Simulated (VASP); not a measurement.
Input of a VASP 6.6.1 run:

Contents of INCAR:

```
SYSTEM = LuH2
PREC     = Accurate       ! precision mode
ENCUT    = 520            ! plane-wave cutoff, eV
EDIFF    = 1E-7           ! SCF threshold, eV
ISMEAR   = 0              ! smearing method
SIGMA    = 0.1            ! smearing width, eV
LREAL    = .False.        ! projectors in reciprocal space
LASPH    = .True.         ! aspherical terms in the spheres
NELM     = 60             ! most SCF steps
ALGO     = Normal         ! electronic algorithm
ISIF     = 2              ! what is computed and relaxed
LWAVE    = .False.        ! write WAVECAR
LCHARG   = .False.        ! write CHGCAR
GGA      = CA             ! functional
NBANDS   = 20             ! bands
```

Contents of KPOINTS:

```
Automatic mesh
0
Gamma
  8 8 8
  0 0 0
```

File POSCAR:

```
LuH2
1.0
    0.0000000000      2.4551651796      2.4551651796
    2.4551651796      0.0000000000      2.4551651796
    2.4551651796      2.4551651796      0.0000000000
Lu H
1 2
Direct
    0.0000000000      0.0000000000      0.0000000000
    0.2500000000      0.2500000000      0.2500000000
    0.7500000000      0.7500000000      0.7500000000
```

Potentials or basis: VASP PAW PBE potentials, release 64 (Lu, H).

The run is started by

```console
$ cat potpaw_PBE.64/Lu/POTCAR potpaw_PBE.64/H/POTCAR > POTCAR
$ mpirun -np 1 vasp_std > vasp.out
```

**Question.** What does it give for the pressure?

**Answer.** 0.6 GPa.

**Question.** What does it give for the band gap on the k mesh?

**Answer.** Zero (an odd number of electrons rules out a gap without spin polarisation).

Caveat: the PAW data sets were made with another functional, which shifts forces and pressure a little; spin-orbit coupling is left out, which moves the levels of the heavy elements; an odd number of electrons without spin polarisation forces a metal; a magnetic or distorted state may lie lower.

The LDA single point behind this (3 atoms in its input) took 25 s of wall time on one MPI rank of AMD EPYC (Zen 3). The host was shared with other jobs, which can slow a run.
